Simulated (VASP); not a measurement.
# Na3Zn4S6 (a cell with a defect) in VASP: notebook

Runs on Na3Zn4S6 (a cell with a defect). Level: PBEsol. Tasks: single point.

Program: VASP 6.6.1. These are calculated values, not measurements. Logs are shortened: lines on timing, memory, paths and dates and some standing lists are left out, and cuts for length are marked.

## Step 1: The cell of the first run

The cell holds a defect, 13 atoms: a = 7.019 Å, b = 7.070 Å, c = 7.042 Å, α = 90.00°, β = 118.07°, γ = 90.00°.

## Step 2: Single point, PBEsol

INCAR reads:

```
SYSTEM = Na3Zn4S6
ALGO = Normal
EDIFF = 1E-6
ENCUT = 400
GGA = PS
GGA_COMPAT = .FALSE.
ISIF = 2
ISMEAR = -1
LASPH = .TRUE.
LCHARG = .FALSE.
LREAL = .FALSE.
LWAVE = .FALSE.
NBANDS = 64
NELECT = 106.0
NELM = 120
PREC = Accurate
SIGMA = 0.05
```

KPOINTS reads:

```
k-points
0
G
  2 1 2
  0 0 0
```

POSCAR reads:

```
Na3Zn4S6
1.0
    7.0189630000      0.0000000000      0.0000000000
    0.0000000000      7.0695720000      0.0000000000
   -3.3138650000      0.0000000000      6.2136270000
Na Zn S
3 4 6
Direct
    0.1386192891      0.4439589837      1.0039225077
    0.2868015825      0.0229999779      0.5327162380
    0.6898407468      0.6739446179     -0.0001609366
    0.7027291739      0.1842827260      1.0076240495
    0.3387475273      0.6144502100      0.5327484254
    0.3102103646      0.9455735086      0.0710213214
    0.7400282892      0.3947763740      0.4152647077
    0.6135549821      0.2971749916      0.6764969960
    0.2451645030      0.7014993270      0.7602001214
    0.5640385614      0.6944267630      0.3968374671
    0.4466807510      0.2357285561      0.0624755879
   -0.0127888393     -0.0861862642      0.1593111399
   -0.0224250167      0.3895568218      0.2934035146
```

Potentials or basis: VASP PAW PBE potentials, release 64 (Na_pv, Zn, S).

The run is started by

```sh
$ cat potpaw_PBE.64/Na_pv/POTCAR potpaw_PBE.64/Zn/POTCAR potpaw_PBE.64/S/POTCAR > POTCAR
$ mpirun -np 1 vasp_std > vasp.out
```

OUTCAR:

```text
SYSTEM = Na3Zn4S6
   EDIFF = 1E-6
   ENCUT = 400
   GGA = PS
   ISIF = 2
   ISMEAR = -1
   LASPH = .TRUE.
   LREAL = .FALSE.
   NELECT = 106.0
   NELM = 120
   PREC = Accurate

 ion  position               nearest neighbor table
   1  0.139  0.444  0.004-  11 2.48  13 2.78
   2  0.287  0.023  0.533-  12 2.59   5 2.91
   3  0.690  0.674  1.000-  12 2.51   9 2.77
   4  0.703  0.184  0.008-  11 2.04   8 2.26  13 2.49  12 2.60
   5  0.339  0.614  0.533-   9 2.09  10 2.27  13 2.79   8 2.82   2 2.91
   6  0.310  0.946  0.071-  11 2.28  12 2.63   9 2.65  10 2.78
   7  0.740  0.395  0.415-  13 2.21  10 2.42   8 2.49  11 2.62
   8  0.614  0.297  0.676-   4 2.26   7 2.49   5 2.82
   9  0.245  0.701  0.760-   5 2.09   6 2.65   3 2.77
  10  0.564  0.694  0.397-   5 2.27   7 2.42   6 2.78
  11  0.447  0.236  0.062-   4 2.04   6 2.28   1 2.48   7 2.62
  12  0.987  0.914  0.159-   3 2.51   2 2.59   4 2.60   6 2.63
  13  0.978  0.390  0.293-   7 2.21   4 2.49   1 2.78   5 2.79

  LATTYP: Found a simple monoclinic cell.
 ALAT       =     7.0189630000
 B/A-ratio  =     1.0072103244
 C/A-ratio  =     1.0032932132
 COS(beta)  =    -0.4705805627

  Lattice vectors:

 A1 = (   7.0189630000,   0.0000000000,   0.0000000000)
 A2 = (   0.0000000000,   7.0695720000,   0.0000000000)
 A3 = (  -3.3138650000,   0.0000000000,   6.2136270000)

Analysis of symmetry for initial positions (statically):
=====================================================================
 Subroutine PRICEL returns:
 Original cell was already a primitive cell.

 Routine SETGRP: Setting up the symmetry group for a
 simple monoclinic supercell.

 Subroutine GETGRP returns: Found  1 space group operations
 (whereof  1 operations were pure point group operations)
 out of a pool of  4 trial point group operations.

The static configuration has the point symmetry C_1 .

Analysis of symmetry for dynamics (positions and initial velocities):
=====================================================================
 Subroutine PRICEL returns:
 Original cell was already a primitive cell.

 Routine SETGRP: Setting up the symmetry group for a
 simple monoclinic supercell.

 Subroutine GETGRP returns: Found  1 space group operations
 (whereof  1 operations were pure point group operations)
 out of a pool of  4 trial point group operations.

The dynamic configuration has the point symmetry C_1 .

 Subroutine INISYM returns: Found  1 space group operations
 (whereof  1 operations are pure point group operations),
 and found     1 'primitive' translations

----------------------------------------------------------------------------------------

                                     Primitive cell

  volume of cell :     308.3268

  direct lattice vectors                    reciprocal lattice vectors
     7.018963000  0.000000000  0.000000000     0.142471188  0.000000000  0.075983043
     0.000000000  7.069572000  0.000000000     0.000000000  0.141451279  0.000000000
    -3.313865000  0.000000000  6.213627000     0.000000000  0.000000000  0.160936600

  length of vectors
     7.018963000  7.069572000  7.042077941     0.161466598  0.141451279  0.160936600

  position of ions in fractional coordinates (direct lattice)
     0.138619289  0.443958984  0.003922508
     0.286801582  0.022999978  0.532716238
     0.689840747  0.673944618  0.999839063
     0.702729174  0.184282726  0.007624050
     0.338747527  0.614450210  0.532748425
     0.310210365  0.945573509  0.071021321
     0.740028289  0.394776374  0.415264708
     0.613554982  0.297174992  0.676496996
     0.245164503  0.701499327  0.760200121
     0.564038561  0.694426763  0.396837467
     0.446680751  0.235728556  0.062475588
     0.987211161  0.913813736  0.159311140
     0.977574983  0.389556822  0.293403515

  ion indices of the primitive-cell ions
   primitive index   ion index
                 1           1
                 2           2
                 3           3
                 4           4
                 5           5
                 6           6
                 7           7
                 8           8
                 9           9
                10          10
                11          11
                12          12
                13          13

----------------------------------------------------------------------------------------

 KPOINTS: k-points

Automatic generation of k-mesh.
 Grid dimensions read from file:
 generate k-points for:    2    1    2

 Generating k-lattice:

  Cartesian coordinates                     Fractional coordinates (reciprocal lattice)
     0.071235594  0.000000000  0.037991521     0.500000000  0.000000000  0.000000000
     0.000000000  0.141451279  0.000000000     0.000000000  1.000000000  0.000000000
     0.000000000  0.000000000  0.080468300     0.000000000  0.000000000  0.500000000

  Length of vectors
     0.080733299  0.141451279  0.080468300

  Shift w.r.t. Gamma in fractional coordinates (k-lattice)
[... 48 lines left out ...]
   IALGO  =     38    algorithm
   IMIX   =      4    mixing-type and parameters
     AMIX     =   0.40;   BMIX     =  1.00
     AMIX_MAG =   1.60;   BMIX_MAG =  1.00
  volume/ion in A,a.u.               =      23.72       160.05
  Fermi-wavevector in a.u.,A,eV,Ry     =   1.146849  2.167231 17.895245  1.315263
  Thomas-Fermi vector in A             =   2.283532
   LORBIT       =      0    0 simple, 1 ext, 2 COOP (PROOUT), +10 PAW based schemes
   GGA     = PS    functional components
   LHFCALC =     F    Hartree Fock is set to
   AEXX    =    0.0000 exact exchange contribution
   IVDW    =     0    specifies the selected vdW correction
   LEPSILON=     F    determine dielectric tensor
   LRPA    =     F    only Hartree local field effects (RPA)
 non-spin polarized calculation
  energy-cutoff  :      400.00
  volume of cell :      308.33
 maximum number of plane-waves:      5633
 NGX is ok and might be reduce to    48

 number of electron     105.9999991 magnetization

 Free energy of the ion-electron system (eV)
  ---------------------------------------------------
  ext. energy  EPLUGINS =         0.00000000
  ---------------------------------------------------
  free energy    TOTEN  =       -42.61189417 eV

  energy without entropy =      -42.61189111  energy(sigma->0) =      -42.61189264

 E-fermi :   1.8162     XC(G=0):  -8.6014

 val. band max:        1.1895490167   @ k =   0.0000   0.0000   0.0000
 cond. band min:       2.4321482760   @ k =   0.0000   0.0000   0.0000
 fundamental gap:      1.2425992592
 Fermi energy:         1.8162381677

 k-point     1 :       0.0000    0.0000    0.0000
  band No.  band energies     occupation
      1     -22.4406      2.00000
      2     -22.4227      2.00000
      3     -22.3868      2.00000
      4     -22.0339      2.00000
      5     -21.9942      2.00000
      6     -21.9629      2.00000
[... 56 lines left out ...]
     63       6.6703      0.00000
     64       6.9772      0.00000

 k-point     2 :       0.5000    0.0000    0.0000
  band No.  band energies     occupation
      1     -22.4406      2.00000
      2     -22.4227      2.00000
      3     -22.3868      2.00000
      4     -22.0339      2.00000
      5     -21.9941      2.00000
      6     -21.9629      2.00000
[... 56 lines left out ...]
     63       6.4674      0.00000
     64       6.6023      0.00000

 k-point     3 :       0.0000    0.0000    0.5000
  band No.  band energies     occupation
      1     -22.4406      2.00000
      2     -22.4226      2.00000
      3     -22.3868      2.00000
      4     -22.0339      2.00000
      5     -21.9941      2.00000
      6     -21.9630      2.00000
[... 56 lines left out ...]
     63       6.6508      0.00000
     64       6.7462      0.00000

 k-point     4 :       0.5000    0.0000    0.5000
  band No.  band energies     occupation
      1     -22.4406      2.00000
      2     -22.4226      2.00000
      3     -22.3868      2.00000
      4     -22.0339      2.00000
      5     -21.9942      2.00000
      6     -21.9629      2.00000
[... 56 lines left out ...]
     63       6.2207      0.00000
     64       6.7921      0.00000

------------------------ aborting loop because EDIFF is reached ----------------------------------------

  FORCE on cell =-STRESS in cart. coord.  units (eV):
  Direction    XX          YY          ZZ          XY          YZ          ZX
  --------------------------------------------------------------------------------------
  -------------------------------------------------------------------------------------
  Total        3.4244581      2.4973089      4.9397282     -1.4972313      1.6345147     -1.8980086
  in kB       17.7947211     12.9769187     25.6686118     -7.7801545      8.4935289     -9.8627383
  external PRESSURE =      18.8134172 kB  Pullay stress =       0.0000000 kB

 VOLUME and BASIS-vectors are now :
 -----------------------------------------------------------------------------
  energy-cutoff  :      400.00
  volume of cell :      308.33
      direct lattice vectors                 reciprocal lattice vectors
     7.018963000  0.000000000  0.000000000     0.142471188  0.000000000  0.075983043
     0.000000000  7.069572000  0.000000000     0.000000000  0.141451279  0.000000000
    -3.313865000  0.000000000  6.213627000     0.000000000  0.000000000  0.160936600

 POSITION                                       TOTAL-FORCE (eV/Angst)
 -----------------------------------------------------------------------------------
      0.95997      3.13860      0.02437        -0.537280      0.581084     -0.166784
      0.24770      0.16260      3.31010        -0.074041      0.528579      0.191455
      1.52863      4.76450      6.21263        -0.274297     -0.525295      0.024445
      4.90716      1.30280      0.04737         3.811490     -0.975445      0.160657
      0.61220      4.34390      3.31030         1.092750     -1.330930     -1.206082
      1.94200      6.68480      0.44130        -0.826278     -0.913525      0.258669
      3.81810      2.79090      2.58030        -1.101094      0.236520      0.352160
      2.06470      2.10090      4.20350         0.645007      0.541517     -0.599846
     -0.79840      4.95930      4.72360        -1.196753      1.156484      1.393860
      2.64390      4.90930      2.46580        -0.545938      0.453163     -0.634464
      2.92820      1.66650      0.38820        -2.497674     -0.723053      0.787464
      6.40126      6.46027      0.98990         1.324873      0.771039     -1.369981
      5.88926      2.75400      1.82310         0.179236      0.199860      0.808448
 -----------------------------------------------------------------------------------
    total drift:                               -0.000588     -0.004963     -0.004141

  FREE ENERGIE OF THE ION-ELECTRON SYSTEM (eV)
  ---------------------------------------------------
  free  energy   TOTEN  =       -42.6118941654 eV

  energy  without entropy=      -42.6118911115  energy(sigma->0) =      -42.61189264
```

Run time: 2.4 min. Hardware: 1 thread of Intel Xeon 8481C, shared host; peak memory 0.33 GiB.

Results:

```yaml
Free_energy: -42.6119 eV
Largest_force: 3.938 eV/Å
```

Forces on the atoms (eV/Å):
```
Na  -0.537  0.581 -0.167
Na  -0.074  0.529  0.191
Na  -0.274 -0.525  0.024
Zn   3.811 -0.975  0.161
Zn   1.093 -1.331 -1.206
Zn  -0.826 -0.914  0.259
Zn  -1.101  0.237  0.352
S    0.645  0.542 -0.600
S   -1.197  1.156  1.394
S   -0.546  0.453 -0.634
S   -2.498 -0.723  0.787
S    1.325  0.771 -1.370
S    0.179  0.200  0.808
```

Caveat: the k points lie up to 0.89 Å⁻¹ apart, too coarse for converged energies, forces and pressures; the cell carries a net charge on a neutralising background, which shifts energy and pressure; the cell is charged against a uniform background, so pressure and absolute levels hang on convention; the atoms stand as in a frame of molecular dynamics; the PAW data sets were made with another functional, which shifts forces and pressure a little.

## Step 3: Single point, PBEsol

INCAR reads:

```
SYSTEM = Na3Zn4S6
ALGO = Normal ; EDIFF = 1E-6
ENCUT = 400 ; GGA = PS
GGA_COMPAT = .False. ; ISIF = 2
ISMEAR = -1 ; LASPH = .True.
LCHARG = .False. ; LREAL = .False.
LWAVE = .False. ; NBANDS = 64
NELECT = 106.0 ; NELM = 120
PREC = Accurate ; SIGMA = 0.05
```

KPOINTS reads:

```
k-points
0
Gamma
  2 1 2
  0 0 0
```

POSCAR reads:

```
Na3Zn4S6
1.0
    7.0189630000      0.0000000000      0.0000000000
    0.0000000000      7.0695720000      0.0000000000
   -3.3138650000      0.0000000000      6.2136270000
Na Zn S
3 4 6
Direct
    0.0814674165      0.2820962853      0.8148541906
    0.3667925752      0.1093276934      0.5257315896
    0.6730674670      0.5944348540      0.0627169928
    0.7293993126      0.1615515055      1.0549394098
    0.3711215140      0.6113524270      0.5546358029
    0.2215366024      0.8687371739      0.0401214943
    0.7053224557      0.4010992462      0.4002976040
    0.6420176408      0.3381958625      0.7002995191
    0.3236309179      0.8243780529      0.7669755523
    0.5141511298      0.7522803361      0.3685448129
    0.4707261135      0.3238809931      0.0599327897
   -0.0734787213     -0.0916321384      0.0637791744
    0.0840441812      0.3927819110      0.4371038043
```

Potentials or basis: VASP PAW PBE potentials, release 64 (Na_pv, Zn, S).

The run is started by

```sh
$ cat potpaw_PBE.64/Na_pv/POTCAR potpaw_PBE.64/Zn/POTCAR potpaw_PBE.64/S/POTCAR > POTCAR
$ mpirun -np 1 vasp_std > vasp.out
```

It took 79 s on 1 thread of Intel Xeon 8481C, shared host; peak memory 0.33 GiB.

It converged, with:

```
Free energy   : -42.9338 eV
Largest force : 2.166 eV/Å
```

Forces on the atoms (eV/Å):
```
Na  -0.621 -0.124 -0.382
Na  -0.727 -1.336 -0.796
Na   1.115  1.800 -0.390
Zn   1.102 -0.666 -0.535
Zn  -0.424 -0.589 -0.008
Zn   1.322 -0.825  0.040
Zn  -0.236  0.363  1.137
S    1.620  1.385  0.387
S   -0.766  0.770  0.858
S    0.358  0.134 -0.596
S   -0.723 -1.331  0.932
S   -0.503  0.480  0.141
S   -1.516 -0.062 -0.786
```

Levels at points of the mesh, in eV from the Fermi level:
```
           k point  band 51  band 52  band 53  band 54  band 55  band 56
(0.00, 0.00, 0.00)    -1.42    -1.33    -0.76     0.76     2.20     2.36
(0.50, 0.00, 0.00)    -1.40    -1.25    -1.18     1.75     2.19     2.39
(0.00, 0.00, 0.50)    -1.42    -1.39    -1.13     1.70     2.12     2.22
(0.50, 0.00, 0.50)    -1.52    -1.38    -0.93     1.93     2.11     2.37
```

Caveat: the k points lie up to 0.89 Å⁻¹ apart, too coarse for converged energies, forces and pressures; the cell carries a net charge on a neutralising background, which shifts energy and pressure; the cell is charged against a uniform background, so pressure and absolute levels hang on convention; the PAW data sets were made with another functional, which shifts forces and pressure a little.

## Step 4: Single point, PBEsol

INCAR reads:

```
SYSTEM = Na3Zn4S6
ALGO     = Normal         ! electronic algorithm
EDIFF    = 1E-6           ! SCF threshold, eV
ENCUT    = 400            ! plane-wave cutoff, eV
GGA      = PS             ! functional
GGA_COMPAT= .FALSE.      
ISIF     = 2              ! what is computed and relaxed
ISMEAR   = -1             ! smearing method
LASPH    = .TRUE.         ! aspherical terms in the spheres
LCHARG   = .FALSE.        ! write CHGCAR
LREAL    = .FALSE.        ! projectors in reciprocal space
LWAVE    = .FALSE.        ! write WAVECAR
NBANDS   = 64             ! bands
NELECT   = 106.0        
NELM     = 120            ! most SCF steps
PREC     = Accurate       ! precision mode
SIGMA    = 0.05           ! smearing width, eV
```

KPOINTS reads:

```
k-points
0
G
  2 1 2
  0 0 0
```

POSCAR reads:

```
Na3Zn4S6
1.0
    7.0189630000      0.0000000000      0.0000000000
    0.0000000000      7.0695720000      0.0000000000
   -3.3138650000      0.0000000000      6.2136270000
Na Zn S
3 4 6
Direct
    0.2858344325      0.2075090260      0.8457379241
    0.6467648299      0.0240467174      0.6953265782
    0.6751828804      0.6797582654      0.0433885072
    0.8259952624      0.3037949115      1.1020455525
    0.1886836008      0.6773111583      0.4340138216
    0.3270438389      0.8411258843      0.0681405562
    0.6055043451      0.3932345551      0.3948901342
    0.5870966484      0.3878594065      0.7254700033
    0.3107547409      0.8631922838      0.7296543549
    0.2715538081      0.5303998601      0.1998349756
    0.6237500027      0.1019156464      0.2181978416
    0.0250048096     -0.0789722490      0.0792451816
   -0.0425042391      0.4367025331      0.4180810982
```

The run is started by

```sh
$ cat potpaw_PBE.64/Na_pv/POTCAR potpaw_PBE.64/Zn/POTCAR potpaw_PBE.64/S/POTCAR > POTCAR
$ mpirun -np 1 vasp_std > vasp.out
```

Run time: 2.6 min. Hardware: 1 thread of Intel Xeon 8481C, shared host; peak memory 0.34 GiB.

It converged, with:

| Property | Result |
| --- | --- |
| Free energy | -43.3039 eV |
| Largest force | 1.936 eV/Å |

Forces on the atoms (eV/Å):
```
Na  -0.273  0.653 -0.291
Na   0.302 -0.308 -0.117
Na   0.475  0.300 -0.113
Zn   0.298 -1.414 -1.289
Zn  -0.289  0.551  0.136
Zn  -0.430 -0.001 -0.060
Zn  -0.030 -0.432  0.222
S    0.384 -0.001  1.194
S    0.285 -0.366 -0.315
S    1.872  0.158 -0.322
S   -0.898 -0.748  0.350
S   -1.084  0.939  0.025
S   -0.611  0.668  0.581
```

Levels at points of the mesh, in eV from the Fermi level:
```
           k point  band 49  band 50  band 51  band 52  band 53  band 54  band 55  band 56  band 57  band 58
(0.00, 0.00, 0.00)    -1.69    -1.48    -1.45    -0.95    -0.62     0.62     2.36     2.83     3.02     3.66
(0.50, 0.00, 0.00)    -1.84    -1.71    -1.67    -1.14    -0.99     1.82     2.22     2.78     2.97     3.23
(0.00, 0.00, 0.50)    -1.71    -1.60    -1.51    -1.32    -0.79     1.74     2.47     2.53     2.76     3.13
(0.50, 0.00, 0.50)    -1.86    -1.49    -1.46    -1.11    -1.00     1.93     2.05     2.26     2.72     3.08
```

Caveat: the k points lie up to 0.89 Å⁻¹ apart, too coarse for converged energies, forces and pressures; the cell carries a net charge on a neutralising background, which shifts energy and pressure; the cell is charged against a uniform background, so pressure and absolute levels hang on convention; the atoms stand as in a frame of molecular dynamics; the PAW data sets were made with another functional, which shifts forces and pressure a little.
